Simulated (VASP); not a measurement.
# Au (Fm-3m) in VASP: notebook

Runs on Au. Level: LDA. Tasks: single point, relaxation of cell and atoms.

Program: VASP 6.6.1. These are calculated values, not measurements. Logs are shortened: lines on timing, memory, paths and dates and some standing lists are left out, and cuts for length are marked.

**1. The cell of the first run**

The structure is cubic, space group Fm-3m (No. 225). Conventional cell: a = 4.046 Å, b = 4.046 Å, c = 4.046 Å, α = 90.00°, β = 90.00°, γ = 90.00°. Within 3.8 Å of Au (site symmetry m-3m) lie 12 Au at 2.86 Å.

**2. Single point, LDA**

Contents of INCAR:

```
SYSTEM = Au
  ALGO = Normal
  EDIFF = 1E-6
  ENCUT = 500
  GGA_COMPAT = .False.
  ISIF = 2
  ISMEAR = -1
  LASPH = .True.
  LCHARG = .False.
  LREAL = .False.
  LWAVE = .False.
  NBANDS = 12
  NELM = 120
  PREC = Accurate
  SIGMA = 0.1
```

Contents of KPOINTS:

```
k-points
0
Gamma
  13 13 13
  0 0 0
```

Contents of POSCAR:

```
Au
1.0
    0.0000000000      2.0229650835      2.0229650835
    2.0229650835      0.0000000000      2.0229650835
    2.0229650835      2.0229650835      0.0000000000
Au
1
Direct
    0.0000000000      0.0000000000      0.0000000000
```

Potentials or basis: VASP PAW LDA potentials, release 64 (Au).

On the command line:

```bash
cat potpaw_LDA.64/Au/POTCAR > POTCAR
mpirun -np 1 vasp_std > vasp.out
```

OUTCAR:

```text
SYSTEM = Au
   EDIFF = 1E-6
   ENCUT = 500
   ISIF = 2
   ISMEAR = -1
   LASPH = .True.
   LREAL = .False.
   NELM = 120
   PREC = Accurate

 ion  position               nearest neighbor table
   1  0.000  0.000  0.000-

  LATTYP: Found a face centered cubic cell.
 ALAT       =     4.0459301670

  Lattice vectors:

 A1 = (   0.0000000000,   2.0229650835,   2.0229650835)
 A2 = (   2.0229650835,   0.0000000000,   2.0229650835)
 A3 = (   2.0229650835,   2.0229650835,   0.0000000000)

Analysis of symmetry for initial positions (statically):
=====================================================================
 Subroutine PRICEL returns:
 Original cell was already a primitive cell.

 Routine SETGRP: Setting up the symmetry group for a
 face centered cubic supercell.

 Subroutine GETGRP returns: Found 48 space group operations
 (whereof 48 operations were pure point group operations)
 out of a pool of 48 trial point group operations.

The static configuration has the point symmetry O_h .

Analysis of symmetry for dynamics (positions and initial velocities):
=====================================================================
 Subroutine PRICEL returns:
 Original cell was already a primitive cell.

 Routine SETGRP: Setting up the symmetry group for a
 face centered cubic supercell.

 Subroutine GETGRP returns: Found 48 space group operations
 (whereof 48 operations were pure point group operations)
 out of a pool of 48 trial point group operations.

The dynamic configuration has the point symmetry O_h .

 Subroutine INISYM returns: Found 48 space group operations
 (whereof 48 operations are pure point group operations),
 and found     1 'primitive' translations

----------------------------------------------------------------------------------------

                                     Primitive cell

  volume of cell :      16.5575

  direct lattice vectors                    reciprocal lattice vectors
     0.000000000  2.022965083  2.022965083    -0.247161953  0.247161953  0.247161953
     2.022965083  0.000000000  2.022965083     0.247161953 -0.247161953  0.247161953
     2.022965083  2.022965083  0.000000000     0.247161953  0.247161953 -0.247161953

  length of vectors
     2.860904657  2.860904657  2.860904657     0.428097060  0.428097060  0.428097060

  position of ions in fractional coordinates (direct lattice)
     0.000000000  0.000000000  0.000000000

  ion indices of the primitive-cell ions
   primitive index   ion index
                 1           1

----------------------------------------------------------------------------------------

 KPOINTS: k-points

Automatic generation of k-mesh.
 Grid dimensions read from file:
 generate k-points for:   13   13   13

 Generating k-lattice:

  Cartesian coordinates                     Fractional coordinates (reciprocal lattice)
    -0.019012458  0.019012458  0.019012458     0.076923077  0.000000000  0.000000000
     0.019012458 -0.019012458  0.019012458     0.000000000  0.076923077  0.000000000
     0.019012458  0.019012458 -0.019012458     0.000000000  0.000000000  0.076923077

  Length of vectors
     0.032930543  0.032930543  0.032930543

  Shift w.r.t. Gamma in fractional coordinates (k-lattice)
     0.000000000  0.000000000  0.000000000

 Subroutine IBZKPT returns following result:
 ===========================================

 Found     84 irreducible k-points:

 Following reciprocal coordinates:
            Coordinates               Weight
  0.000000  0.000000  0.000000      1.000000
  0.076923  0.000000  0.000000      8.000000
  0.153846  0.000000  0.000000      8.000000
  0.230769  0.000000  0.000000      8.000000
  0.307692  0.000000  0.000000      8.000000
  0.384615  0.000000  0.000000      8.000000
[... 16 lines left out ...]
  0.384615  0.153846  0.000000     24.000000
  0.461538  0.153846  0.000000     24.000000
 [... further k-points ...]
   k-points           NKPTS =     84   k-points in BZ     NKDIM =     84   number of bands    NBANDS=     12
   number of dos      NEDOS =    301   number of ions     NIONS =      1
   total plane-waves  NPLWV =  13824
   dimension x,y,z NGX =    24 NGY =   24 NGZ =   24
   dimension x,y,z NGXF=    48 NGYF=   48 NGZF=   48
   ions per type =               1
   NGX,Y,Z   is equivalent  to a cutoff of  13.95, 13.95, 13.95 a.u.
   NGXF,Y,Z  is equivalent  to a cutoff of  27.89, 27.89, 27.89 a.u.
 SYSTEM =  Au
   PREC   = accura    normal or accurate (medium, high low for compatibility)
   ISTART =      0    job   : 0-new  1-cont  2-samecut
   ICHARG =      2    charge: 1-file 2-atom 10-const
   ISPIN  =      1    spin polarized calculation?
   LNONCOLLINEAR =      F non collinear calculations
   LSORBIT =      F    spin-orbit coupling
   LASPH  =      T    aspherical Exc in radial PAW
   ENCUT  =  500.0 eV  36.75 Ry    6.06 a.u.   5.22  5.22  5.22*2*pi/ulx,y,z
   NELM   =    120;   NELMIN=  2; NELMDL= -5     # of ELM steps
   EDIFF  = 0.1E-05   stopping-criterion for ELM
   LREAL  =      F    real-space projection
   EDIFFG = 0.1E-04   stopping-criterion for IOM
   NSW    =      0    number of steps for IOM
   IBRION =     -1    ionic relax: 0-MD 1-quasi-New 2-CG
   NFREE  =      0    steps in history (QN), initial steepest desc. (CG)
   ISIF   =      2    stress and relaxation
   ISYM   =      2    0-nonsym 1-usesym 2-fastsym
   POTIM  = 0.5000    time-step for ionic-motion
   TEBEG  =    0.0;   TEEND  =   0.0 temperature during run
   PSTRESS=    0.0 pullay stress
   NELECT =      11.0000    total number of electrons
   NUPDOWN=      -1.0000    fix difference up-down
   EMIN   =  10.00;   EMAX   =-10.00  energy-range for DOS
   EFERMI =   0.00;   METHOD = LEGACY
   ISMEAR =    -1;   SIGMA  =   0.10  broadening in eV -4-tet -1-fermi 0-gaus
   EFERMI_NEDOS =   21; number of points for ismear=-14 and -15
   IALGO  =     38    algorithm
   IMIX   =      4    mixing-type and parameters
     AMIX     =   0.40;   BMIX     =  1.00
     AMIX_MAG =   1.60;   BMIX_MAG =  1.00
  volume/ion in A,a.u.               =      16.56       111.74
  Fermi-wavevector in a.u.,A,eV,Ry     =   1.428479  2.699435 27.763418  2.040554
  Thomas-Fermi vector in A             =   2.548537
   LORBIT       =      0    0 simple, 1 ext, 2 COOP (PROOUT), +10 PAW based schemes
   GGA     = CA    functional components
   LHFCALC =     F    Hartree Fock is set to
   AEXX    =    0.0000 exact exchange contribution
   IVDW    =     0    specifies the selected vdW correction
   LEPSILON=     F    determine dielectric tensor
   LRPA    =     F    only Hartree local field effects (RPA)
 non-spin polarized calculation
  energy-cutoff  :      500.00
  volume of cell :       16.56
 maximum number of plane-waves:       440
 NGX is ok and might be reduce to    24

 number of electron      10.9999999 magnetization

 Free energy of the ion-electron system (eV)
  ---------------------------------------------------
  ext. energy  EPLUGINS =         0.00000000
  ---------------------------------------------------
  free energy    TOTEN  =        -4.45270823 eV

  energy without entropy =       -4.44509966  energy(sigma->0) =       -4.44890395

 E-fermi :   9.8472     XC(G=0): -13.1514

 val. band max:        9.8365006960   @ k =   0.4615   0.3077   0.0000
 cond. band min:      10.1053088399   @ k =  -0.3077   0.2308   0.0000
 fundamental gap:      0.2688081439
 Fermi energy:         9.8471828586

 k-point     1 :       0.0000    0.0000    0.0000
  band No.  band energies     occupation
      1      -0.4429      2.00000
      2       4.9070      2.00000
      3       4.9070      2.00000
      4       4.9070      2.00000
      5       6.5245      2.00000
      6       6.5245      2.00000
      7      24.2236      0.00000
      8      28.3438      0.00000
      9      28.3438      0.00000
     10      28.3438      0.00000
     11      33.4681      0.00000
     12      38.3719      0.00000

 k-point     2 :       0.0769    0.0000    0.0000
  band No.  band energies     occupation
      1      -0.2315      2.00000
      2       4.8364      2.00000
      3       4.9804      2.00000
      4       4.9804      2.00000
      5       6.4913      2.00000
      6       6.4913      2.00000
      7      24.4813      0.00000
      8      27.1253      0.00000
      9      28.6084      0.00000
     10      28.6084      0.00000
     11      34.3563      0.00000
     12      36.4273      0.00000

 k-point     3 :       0.1538    0.0000    0.0000
  band No.  band energies     occupation
      1       0.3663      2.00000
      2       4.6904      2.00000
      3       5.1414      2.00000
      4       5.1414      2.00000
      5       6.4585      2.00000
      6       6.4585      2.00000
      7      24.4845      0.00000
      8      25.3654      0.00000
      9      29.3152      0.00000
     10      29.3152      0.00000
     11      32.7207      0.00000
     12      35.0444      0.00000
[... 286 lines left out ...]
 k-point    23 :       0.3846    0.1538    0.0000
  band No.  band energies     occupation
      1       2.5913      2.00000
      2       4.5046      2.00000
      3       4.8662      2.00000
      4       5.5900      2.00000
      5       7.6129      2.00000
      6       7.9053      2.00000
      7      18.0901      0.00000
      8      24.9545      0.00000
      9      25.3985      0.00000
     10      27.1375      0.00000
     11      33.5489      0.00000
     12      34.6243      0.00000

 k-point    24 :       0.4615    0.1538    0.0000
  band No.  band energies     occupation
      1       2.7016      2.00000
      2       4.5740      2.00000
      3       5.4007      2.00000
      4       5.4480      2.00000
      5       7.8324      2.00000
      6       9.4432      1.96540
      7      15.1215      0.00000
      8      24.0777      0.00000
      9      25.2573      0.00000
     10      26.1491      0.00000
     11      34.9384      0.00000
     12      36.0039      0.00000

 [... further k-points ...]

------------------------ aborting loop because EDIFF is reached ----------------------------------------

  FORCE on cell =-STRESS in cart. coord.  units (eV):
  Direction    XX          YY          ZZ          XY          YZ          ZX
  --------------------------------------------------------------------------------------
  -------------------------------------------------------------------------------------
  Total        0.0542248      0.0542248      0.0542248     -0.0000000      0.0000000      0.0000000
  in kB        5.2470298      5.2470298      5.2470298     -0.0000000      0.0000000      0.0000000
  external PRESSURE =       5.2470298 kB  Pullay stress =       0.0000000 kB

 VOLUME and BASIS-vectors are now :
 -----------------------------------------------------------------------------
  energy-cutoff  :      500.00
  volume of cell :       16.56
      direct lattice vectors                 reciprocal lattice vectors
     0.000000000  2.022965083  2.022965083    -0.247161953  0.247161953  0.247161953
     2.022965083  0.000000000  2.022965083     0.247161953 -0.247161953  0.247161953
     2.022965083  2.022965083  0.000000000     0.247161953  0.247161953 -0.247161953

 POSITION                                       TOTAL-FORCE (eV/Angst)
 -----------------------------------------------------------------------------------
      0.00000      0.00000      0.00000         0.000000      0.000000      0.000000
 -----------------------------------------------------------------------------------
    total drift:                               -0.000000      0.000000     -0.000000

  FREE ENERGIE OF THE ION-ELECTRON SYSTEM (eV)
  ---------------------------------------------------
  free  energy   TOTEN  =        -4.4527082339 eV

  energy  without entropy=       -4.4450996569  energy(sigma->0) =       -4.44890395
```

It took 9.4 s on 1 thread of Intel Xeon (Emerald Rapids), shared host; peak memory 0.14 GiB.

Results:

| Property | Result |
| --- | --- |
| Free energy | -4.4527 eV |
| Pressure | 0.5 GPa |
| Band gap on the k mesh | zero (an odd number of electrons rules out a gap without spin polarisation) |

Levels at points of the mesh, in eV from the Fermi level:
| k point | band 4 | band 5 | band 6 | band 7 | band 8 | band 9 |
| --- | --- | --- | --- | --- | --- | --- |
| (0.00, 0.00, 0.00) | -4.94 | -3.32 | -3.32 | 14.38 | 18.50 | 18.50 |

Caveat: spin-orbit coupling is left out, which moves the levels of the heavy elements.

**3. Relaxation of cell and atoms, LDA**

This run uses another cell than the first one, of 16.96 Å³/atom.

Contents of INCAR:

```
ALGO = Normal
EDIFF = 1E-7
EDIFFG = -0.01
ENCUT = 500
GGA = CA
GGA_COMPAT = False
IBRION = 2
ISIF = 3
ISMEAR = -1
LASPH = True
LCHARG = False
LREAL = False
LWAVE = False
NELM = 120
NELMIN = 4
NSW = 80
PREC = Accurate
SIGMA = 0.1
```

Contents of KPOINTS:

```
k-points
0
Gamma
  13 13 13
```

Contents of POSCAR:

```
Au
1.0
    0.0000000000      2.0391200000      2.0391200000
    2.0391200000      0.0000000000      2.0391200000
    2.0391200000      2.0391200000      0.0000000000
Au
1
Direct
    0.0000000000      0.0000000000      0.0000000000
```

Potentials or basis: VASP PAW LDA potentials, release 64 (Au).

On the command line:

```bash
cat potpaw_LDA.64/Au/POTCAR > POTCAR
mpirun -np 1 vasp_std > vasp.out
```

It took 17 s on 1 thread of Intel Xeon 8481C, shared host; peak memory 0.15 GiB.

Results (log left out):

```yaml
Free_energy: -4.4531 eV
Relaxed_volume: 16.60 Å³/atom
Relaxed_cell: a = 2.864 Å, b = 2.864 Å, c = 2.864 Å, α = 60.00°, β = 60.00°, γ = 60.00°
Space_group_after_relaxing_to_0.1_Å: Fm-3m (No. 225)
Energy_gained_by_relaxing: 4.4 meV/atom
Ionic_steps: 3
Pressure_after_relaxing: -0.1 GPa
Band_gap_on_the_k_mesh: zero (an odd number of electrons rules out a gap without spin polarisation)
```

Step by step:
| step | energy change (eV) | largest force (eV/Å) | pressure (GPa) | volume (Å³) |
| --- | --- | --- | --- | --- |
| 1 | 0.0000 | 0.0000 | -3.87 | 16.96 |
| 2 | 0.0113 | 0.0000 | 8.38 | 15.97 |
| 3 | -0.0044 | 0.0000 | -0.05 | 16.60 |

Final structure:
```
CELL_PARAMETERS angstrom
0.00000 2.02488 2.02488
2.02488 0.00000 2.02488
2.02488 2.02488 0.00000
ATOMIC_POSITIONS crystal
Au 0.00000 0.00000 0.00000
```

Levels at points of the mesh, in eV from the Fermi level:
| k point | band 3 | band 4 | band 5 | band 6 | band 7 | band 8 | band 9 |
| --- | --- | --- | --- | --- | --- | --- | --- |
| (0.00, 0.00, 0.00) | -4.92 | -4.92 | -3.31 | -3.31 | 14.38 | 18.49 | 18.49 |

Caveat: spin-orbit coupling is left out, which moves the levels of the heavy elements. LDA usually gives volumes a few per cent too small.

The gap in the log of VASP goes by the Fermi energy; the results here count the filled bands.